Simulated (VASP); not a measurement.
**Ti: single point with PBEsol**

Ti:

```
CELL_PARAMETERS angstrom
-1.65741 1.65741 1.64100
1.65741 -1.65741 1.64100
1.65741 1.65741 -1.64100
ATOMIC_POSITIONS crystal
Ti 0.00000 0.00000 0.00000
```

This cell differs from its parent crystal: equal xx and yy strain of +1 %.

```json
{
  "Program": "VASP 6.6.1",
  "Task": "single point",
  "Functional": "PBEsol",
  "Potentials or basis": "VASP PAW PBE potentials, release 64 (Ti_sv)",
  "Cutoff": "500 eV",
  "k mesh": "17 × 17 × 17",
  "Occupations": "fermi-dirac, width 0.08 eV",
  "Spin": "no spin polarisation",
  "Dipole correction": "no",
  "Further INCAR settings": "ALGO = Normal; EDIFF = 1e-06; NBANDS = 12"
}
```

* Pressure: -8.4 GPa
* Band gap on the k mesh: zero (bands 6 and 7 overlap by 1.55 eV)

Stress tensor (GPa, compression positive):
```
-8.33  0.00  0.00
 0.00 -8.33  0.00
 0.00  0.00 -8.59
```

Levels at points of the mesh, in eV from the Fermi level:
```
           k point  band 4  band 5  band 6  band 7  band 8  band 9
(0.00, 0.00, 0.00)  -32.36   -5.87    0.90    0.97    0.97    2.60
```

Run time: 81 s on 1 thread of Intel(R) Xeon(R) Processor (Emerald Rapids) (shared host), peak memory 0.2 GiB.

Caveat: the cell differs from its parent crystal (equal xx and yy strain of +1 %); the cell stands under tension; the PAW data sets were made with another functional, which shifts forces and pressure a little.
